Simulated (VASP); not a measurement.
Ga3Sb, 4 atoms in the cell. It takes space group I4/mmm (No. 139, tetragonal). Conventional cell: a = 4.114 Å, b = 4.114 Å, c = 9.637 Å, α = 90.00°, β = 90.00°, γ = 90.00°. Ga (site symmetry -4m2) has 8 Ga at 2.91 to 3.17 Å and 4 Sb at 3.17 Å within 3.8 Å. Ga (site symmetry 4/mmm) has 4 Sb at 2.91 Å and 8 Ga at 3.17 Å within 3.8 Å. Sb (site symmetry 4/mmm) has 12 Ga at 2.91 to 3.17 Å within 3.8 Å. 

```yaml
Program: VASP 6.6.1
Task: single point
Functional: PBEsol
Dispersion: D3(BJ)
Potentials_or_basis: VASP PAW PBE potentials, release 64 (Ga_d, Sb)
Cutoff: 520 eV
k_mesh: 14 × 14 × 14
Occupations: gaussian, width 0.15 eV
Spin: no spin polarisation
Dipole_correction: no
Further_INCAR_settings: ALGO = Fast; EDIFF = 1e-07; NBANDS = 30
```

Potentials or basis: VASP PAW PBE potentials, release 64 (Ga_d, Sb).

Run with:

```console
$ cat potpaw_PBE.64/Ga_d/POTCAR potpaw_PBE.64/Sb/POTCAR > POTCAR
$ mpirun -np 1 vasp_std > vasp.out
```

Hardware: 1 thread of Intel(R) Xeon(R) 6975P-C (Granite Rapids) (shared host).

**Question.** Estimate the wall time of this run.

**Answer.** Run time: 6.8 min on 1 thread of Intel(R) Xeon(R) 6975P-C (Granite Rapids) (shared host), peak memory 0.64 GiB. Counts: scf iterations 14, k points 244.
